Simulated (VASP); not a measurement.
# Te2Pt in VASP: single point with PBE

Aim: the single point of Te2Pt with PBE.

Program: VASP 6.6.1. These are calculated values, not measurements. Logs are shortened: lines on timing, memory, paths and dates and some standing lists are left out, and cuts for length are marked.

### 1 The cell of the first run

The cell holds a slab with vacuum, 3 atoms: a = 4.103 Å, b = 4.103 Å, c = 28.400 Å, α = 90.00°, β = 90.00°, γ = 120.00°.

### 2 Single point, PBE

Contents of INCAR:

```
SYSTEM = Te2Pt
PREC = Accurate
ENCUT = 400
EDIFF = 1E-6
ISMEAR = 0
SIGMA = 0.04
LREAL = .FALSE.
LASPH = .TRUE.
NELM = 120
ALGO = Normal
ISIF = 2
LWAVE = .FALSE.
LCHARG = .FALSE.
LDIPOL = .TRUE.
IDIPOL = 3
DIPOL = 0.5 0.5 0.310
GGA = PE
NBANDS = 18
GGA_COMPAT = .FALSE.
NELMDL = -8
```

Contents of KPOINTS:

```
Automatic mesh
0
G
  12 12 1
  0 0 0
```

Contents of POSCAR:

```
Te2Pt
1.0
    4.1034951794      0.0000000000      0.0000000000
   -2.0517475897      3.5537310697      0.0000000000
    0.0000000000      0.0000000000     28.4000000000
Te Pt
2 1
Direct
    0.3333333333      0.6666666667      0.2622503955
    0.6666666667      0.3333333333      0.3572873789
    0.0000000000      0.0000000000      0.3097954971
```

Potentials or basis: VASP PAW PBE potentials, release 64 (Te, Pt).

Started as:

```bash
$ cat potpaw_PBE.64/Te/POTCAR potpaw_PBE.64/Pt/POTCAR > POTCAR
$ mpirun -np 1 vasp_std > vasp.out
```

OUTCAR:

```text
SYSTEM = Te2Pt
   PREC = Accurate
   ENCUT = 400
   EDIFF = 1E-6
   ISMEAR = 0
   LREAL = .FALSE.
   LASPH = .TRUE.
   NELM = 120
   ISIF = 2
   GGA = PE
   NELMDL = -8

 ion  position               nearest neighbor table
   1  0.333  0.667  0.262-   3 2.73   3 2.73   3 2.73   2 3.59   2 3.59   2 3.59
   2  0.667  0.333  0.357-   3 2.73   3 2.73   3 2.73   1 3.59   1 3.59   1 3.59
   3  0.000  0.000  0.310-   2 2.73   2 2.73   2 2.73   1 2.73   1 2.73   1 2.73

  LATTYP: Found a hexagonal cell.
 ALAT       =     4.1034951794
 C/A-ratio  =     6.9209292952

  Lattice vectors:

 A1 = (   4.1034951794,   0.0000000000,   0.0000000000)
 A2 = (  -2.0517475897,   3.5537310697,   0.0000000000)
 A3 = (   0.0000000000,   0.0000000000,  28.4000000000)

Analysis of symmetry for initial positions (statically):
=====================================================================
 Subroutine PRICEL returns:
 Original cell was already a primitive cell.

 Routine SETGRP: Setting up the symmetry group for a
 hexagonal supercell.

 Subroutine GETGRP returns: Found  6 space group operations
 (whereof  6 operations were pure point group operations)
 out of a pool of 24 trial point group operations.

The static configuration has the point symmetry C_3v.

Analysis of symmetry for dynamics (positions and initial velocities):
=====================================================================
 Subroutine PRICEL returns:
 Original cell was already a primitive cell.

 Routine SETGRP: Setting up the symmetry group for a
 hexagonal supercell.

 Subroutine GETGRP returns: Found  6 space group operations
 (whereof  6 operations were pure point group operations)
 out of a pool of 24 trial point group operations.

The dynamic configuration has the point symmetry C_3v.

 Subroutine INISYM returns: Found  6 space group operations
 (whereof  6 operations are pure point group operations),
 and found     1 'primitive' translations

----------------------------------------------------------------------------------------

                                     Primitive cell

  volume of cell :     414.1492

  direct lattice vectors                    reciprocal lattice vectors
     4.103495179  0.000000000  0.000000000     0.243694693  0.140697197  0.000000000
    -2.051747590  3.553731070  0.000000000     0.000000000  0.281394394  0.000000000
     0.000000000  0.000000000 28.400000000     0.000000000  0.000000000  0.035211268

  length of vectors
     4.103495179  4.103495179 28.400000000     0.281394394  0.281394394  0.035211268

  position of ions in fractional coordinates (direct lattice)
     0.333333333  0.666666667  0.262250395
     0.666666667  0.333333333  0.357287379
     0.000000000  0.000000000  0.309795497

  ion indices of the primitive-cell ions
   primitive index   ion index
                 1           1
                 2           2
                 3           3

----------------------------------------------------------------------------------------

 KPOINTS: Automatic mesh

Automatic generation of k-mesh.
 Grid dimensions read from file:
 generate k-points for:   12   12    1

 Generating k-lattice:

  Cartesian coordinates                     Fractional coordinates (reciprocal lattice)
     0.020307891  0.011724766  0.000000000     0.083333333  0.000000000  0.000000000
     0.000000000  0.023449533  0.000000000     0.000000000  0.083333333  0.000000000
     0.000000000  0.000000000  0.035211268     0.000000000  0.000000000  1.000000000

  Length of vectors
     0.023449533  0.023449533  0.035211268

  Shift w.r.t. Gamma in fractional coordinates (k-lattice)
     0.000000000  0.000000000  0.000000000

 Subroutine IBZKPT returns following result:
 ===========================================

 Found     19 irreducible k-points:

 Following reciprocal coordinates:
            Coordinates               Weight
  0.000000  0.000000  0.000000      1.000000
  0.083333 -0.000000  0.000000      6.000000
  0.166667 -0.000000  0.000000      6.000000
  0.250000 -0.000000  0.000000      6.000000
  0.333333 -0.000000  0.000000      6.000000
  0.416667 -0.000000  0.000000      6.000000
[... 11 lines left out ...]
  0.333333  0.250000  0.000000     12.000000
  0.333333  0.333333  0.000000      2.000000
   k-points           NKPTS =     19   k-points in BZ     NKDIM =     19   number of bands    NBANDS=     18
   number of dos      NEDOS =    301   number of ions     NIONS =      3
   total plane-waves  NPLWV = 150528
   dimension x,y,z NGX =    28 NGY =   28 NGZ =  192
   dimension x,y,z NGXF=    56 NGYF=   56 NGZF=  384
   ions per type =               2   1
   NGX,Y,Z   is equivalent  to a cutoff of  11.34, 11.34, 11.24 a.u.
   NGXF,Y,Z  is equivalent  to a cutoff of  22.69, 22.69, 22.48 a.u.
 SYSTEM =  Te2Pt
   PREC   = accura    normal or accurate (medium, high low for compatibility)
   ISTART =      0    job   : 0-new  1-cont  2-samecut
   ICHARG =      2    charge: 1-file 2-atom 10-const
   ISPIN  =      1    spin polarized calculation?
   LNONCOLLINEAR =      F non collinear calculations
   LSORBIT =      F    spin-orbit coupling
   LASPH  =      T    aspherical Exc in radial PAW
   ENCUT  =  400.0 eV  29.40 Ry    5.42 a.u.   6.69  6.69 46.31*2*pi/ulx,y,z
   NELM   =    120;   NELMIN=  2; NELMDL= -8     # of ELM steps
   EDIFF  = 0.1E-05   stopping-criterion for ELM
   LREAL  =      F    real-space projection
   EDIFFG = 0.1E-04   stopping-criterion for IOM
   NSW    =      0    number of steps for IOM
   IBRION =     -1    ionic relax: 0-MD 1-quasi-New 2-CG
   NFREE  =      0    steps in history (QN), initial steepest desc. (CG)
   ISIF   =      2    stress and relaxation
   ISYM   =      2    0-nonsym 1-usesym 2-fastsym
   POTIM  = 0.5000    time-step for ionic-motion
   TEBEG  =    0.0;   TEEND  =   0.0 temperature during run
   PSTRESS=    0.0 pullay stress
   NELECT =      22.0000    total number of electrons
   NUPDOWN=      -1.0000    fix difference up-down
   EMIN   =  10.00;   EMAX   =-10.00  energy-range for DOS
   EFERMI =   0.00;   METHOD = LEGACY
   ISMEAR =     0;   SIGMA  =   0.04  broadening in eV -4-tet -1-fermi 0-gaus
   EFERMI_NEDOS =   21; number of points for ismear=-14 and -15
   IALGO  =     38    algorithm
   IMIX   =      4    mixing-type and parameters
     AMIX     =   0.40;   BMIX     =  1.00
     AMIX_MAG =   1.60;   BMIX_MAG =  1.00
  volume/ion in A,a.u.               =     138.05       931.61
  Fermi-wavevector in a.u.,A,eV,Ry     =   0.615408  1.162953  5.152901  0.378728
  Thomas-Fermi vector in A             =   1.672768
   LORBIT       =      0    0 simple, 1 ext, 2 COOP (PROOUT), +10 PAW based schemes
   GGA     = PE    functional components
   LHFCALC =     F    Hartree Fock is set to
   AEXX    =    0.0000 exact exchange contribution
   IVDW    =     0    specifies the selected vdW correction
   LEPSILON=     F    determine dielectric tensor
   LRPA    =     F    only Hartree local field effects (RPA)
 non-spin polarized calculation
 Gauss-broadening in eV      SIGMA  =   0.04
  energy-cutoff  :      400.00
  volume of cell :      414.15
 maximum number of plane-waves:      7581
 NGX is ok and might be reduce to    28
   NGX = 13   NGY = 13   NGZ = 93

 number of electron      22.0000001 magnetization

 dipolmoment           0.000000      0.000000      0.000050 electrons x Angstroem

 Free energy of the ion-electron system (eV)
  ---------------------------------------------------
  ext. energy  EPLUGINS =         0.00000000
  ---------------------------------------------------
  free energy    TOTEN  =       -13.45695105 eV

  energy without entropy =      -13.45695105  energy(sigma->0) =      -13.45695105

 E-fermi :  -2.3908     XC(G=0):  -2.4226

 val. band max:       -2.6045361577   @ k =   0.1667   0.0833   0.0000
 cond. band min:      -1.7790311687   @ k =   0.2500  -0.0000   0.0000
 fundamental gap:      0.8255049890
 Fermi energy:        -2.3907954706

 k-point     1 :       0.0000    0.0000    0.0000
  band No.  band energies     occupation
      1     -15.1888      2.00000
      2     -13.1697      2.00000
      3      -7.5039      2.00000
      4      -7.5039      2.00000
      5      -7.3133      2.00000
      6      -5.7004      2.00000
[... 10 lines left out ...]
     17       2.2785      0.00000
     18       2.6702      0.00000

 k-point     2 :       0.0833   -0.0000    0.0000
  band No.  band energies     occupation
      1     -15.1195      2.00000
      2     -13.1741      2.00000
      3      -7.5117      2.00000
      4      -7.4664      2.00000
      5      -7.2573      2.00000
      6      -5.7611      2.00000
[... 10 lines left out ...]
     17       2.3737      0.00000
     18       2.6648      0.00000

 k-point     3 :       0.1667   -0.0000    0.0000
  band No.  band energies     occupation
      1     -14.9183      2.00000
      2     -13.1891      2.00000
      3      -7.5163      2.00000
      4      -7.3631      2.00000
      5      -7.1065      2.00000
      6      -5.9891      2.00000
[... 10 lines left out ...]
     17       2.6784      0.00000
     18       2.9611      0.00000

 k-point     4 :       0.2500   -0.0000    0.0000
  band No.  band energies     occupation
      1     -14.6069      2.00000
      2     -13.2199      2.00000
      3      -7.5144      2.00000
      4      -7.2250      2.00000
      5      -6.9813      2.00000
      6      -6.3563      2.00000
[... 10 lines left out ...]
     17       3.0998      0.00000
     18       3.3823      0.00000

 k-point     5 :       0.3333   -0.0000    0.0000
  band No.  band energies     occupation
      1     -14.2284      2.00000
      2     -13.2755      2.00000
      3      -7.7783      2.00000
      4      -7.1065      2.00000
      5      -7.0022      2.00000
      6      -6.3094      2.00000
[... 10 lines left out ...]
     17       3.3441      0.00000
     18       3.7165      0.00000

 k-point     6 :       0.4167   -0.0000    0.0000
  band No.  band energies     occupation
      1     -13.8522      2.00000
      2     -13.3752      2.00000
      3      -8.2646      2.00000
      4      -7.0469      2.00000
      5      -6.7425      2.00000
      6      -6.1634      2.00000
[... 10 lines left out ...]
     17       3.7588      0.00000
     18       4.4061      0.00000

 k-point     7 :       0.5000   -0.0000    0.0000
  band No.  band energies     occupation
      1     -13.5628      2.00000
      2     -13.5515      2.00000
      3      -8.4737      2.00000
      4      -7.0328      2.00000
      5      -6.4226      2.00000
      6      -6.2950      2.00000
[... 10 lines left out ...]
     17       3.8753      0.00000
     18       4.6116      0.00000

 k-point     8 :       0.0833    0.0833    0.0000
  band No.  band energies     occupation
      1     -14.9842      2.00000
      2     -13.1837      2.00000
      3      -7.5138      2.00000
      4      -7.3987      2.00000
      5      -7.1541      2.00000
      6      -5.8539      2.00000
[... 10 lines left out ...]
     17       2.6245      0.00000
     18       2.6601      0.00000
[... 124 lines left out ...]
     17       3.9284      0.00000
     18       3.9940      0.00000

 k-point    15 :       0.3333    0.1667    0.0000
  band No.  band energies     occupation
      1     -13.7508      2.00000
      2     -13.3601      2.00000
      3      -8.0966      2.00000
      4      -7.1963      2.00000
      5      -6.7716      2.00000
      6      -6.1385      2.00000
[... 10 lines left out ...]
     17       4.1903      0.00000
     18       4.4128      0.00000

 k-point    16 :       0.4167    0.1667    0.0000
  band No.  band energies     occupation
      1     -13.5197      2.00000
      2     -13.4860      2.00000
      3      -8.2872      2.00000
      4      -7.1805      2.00000
      5      -6.6305      2.00000
      6      -6.1625      2.00000
[... 10 lines left out ...]
     17       4.1349      0.00000
     18       4.2044      0.00000

 k-point    17 :       0.2500    0.2500    0.0000
  band No.  band energies     occupation
      1     -13.7802      2.00000
      2     -13.3295      2.00000
      3      -7.8711      2.00000
      4      -7.2653      2.00000
      5      -6.9884      2.00000
      6      -6.1891      2.00000
[... 10 lines left out ...]
     17       4.4745      0.00000
     18       4.5409      0.00000

 k-point    18 :       0.3333    0.2500    0.0000
  band No.  band energies     occupation
      1     -13.5428      2.00000
      2     -13.3968      2.00000
      3      -8.0738      2.00000
      4      -7.2512      2.00000
      5      -7.0530      2.00000
      6      -6.1059      2.00000
[... 10 lines left out ...]
     17       4.4656      0.00000
     18       4.8218      0.00000

 k-point    19 :       0.3333    0.3333    0.0000
  band No.  band energies     occupation
      1     -13.4370      2.00000
      2     -13.4351      2.00000
      3      -8.0120      2.00000
      4      -7.2744      2.00000
      5      -7.2737      2.00000
      6      -6.0688      2.00000
[... 10 lines left out ...]
     17       4.5678      0.00000
     18       4.6796      0.00000

------------------------ aborting loop because EDIFF is reached ----------------------------------------

 vacuum level on the upper side and lower side of the slab       (xc-potential included)        -0.007        -0.007

  FORCE on cell =-STRESS in cart. coord.  units (eV):
  Direction    XX          YY          ZZ          XY          YZ          ZX
  --------------------------------------------------------------------------------------
  -------------------------------------------------------------------------------------
  Total       -1.5256806     -1.5256806     -0.0616972      0.0000000     -0.0000000      0.0000000
  in kB       -5.9022468     -5.9022468     -0.2386817      0.0000000     -0.0000000      0.0000000
  external PRESSURE =      -4.0143918 kB  Pullay stress =       0.0000000 kB

 VOLUME and BASIS-vectors are now :
 -----------------------------------------------------------------------------
  energy-cutoff  :      400.00
  volume of cell :      414.15
      direct lattice vectors                 reciprocal lattice vectors
     4.103495179  0.000000000  0.000000000     0.243694693  0.140697197  0.000000000
    -2.051747590  3.553731070  0.000000000     0.000000000  0.281394394  0.000000000
     0.000000000  0.000000000 28.400000000     0.000000000  0.000000000  0.035211268

 POSITION                                       TOTAL-FORCE (eV/Angst)
 -----------------------------------------------------------------------------------
     -0.00000      2.36915      7.44791        -0.000000      0.000000      0.020114
      2.05175      1.18458     10.14696         0.000000      0.000000     -0.011263
      0.00000      0.00000      8.79819        -0.000000     -0.000000     -0.008850
 -----------------------------------------------------------------------------------
    total drift:                                0.000000     -0.000000      0.000008

  FREE ENERGIE OF THE ION-ELECTRON SYSTEM (eV)
  ---------------------------------------------------
  free  energy   TOTEN  =       -13.4569510457 eV

  energy  without entropy=      -13.4569510457  energy(sigma->0) =      -13.45695105

 vacuum level on the upper side and lower side of the slab         2.294         2.293
```

Run time: 3.7 min. Hardware: 1 thread of Intel Xeon 8481C, shared host; peak memory 0.43 GiB.

Results:

```yaml
Free_energy: -13.4570 eV
Largest_force: 0.020 eV/Å
Band_gap_on_the_k_mesh: 0.83 eV (least direct gap 0.97 eV)
```

Forces in eV/Å, atoms in the order of the input:
```
Te   0.000  0.000  0.020
Te   0.000  0.000 -0.011
Pt   0.000  0.000 -0.009
```

Caveat: spin-orbit coupling is left out, which moves the levels of the heavy elements.
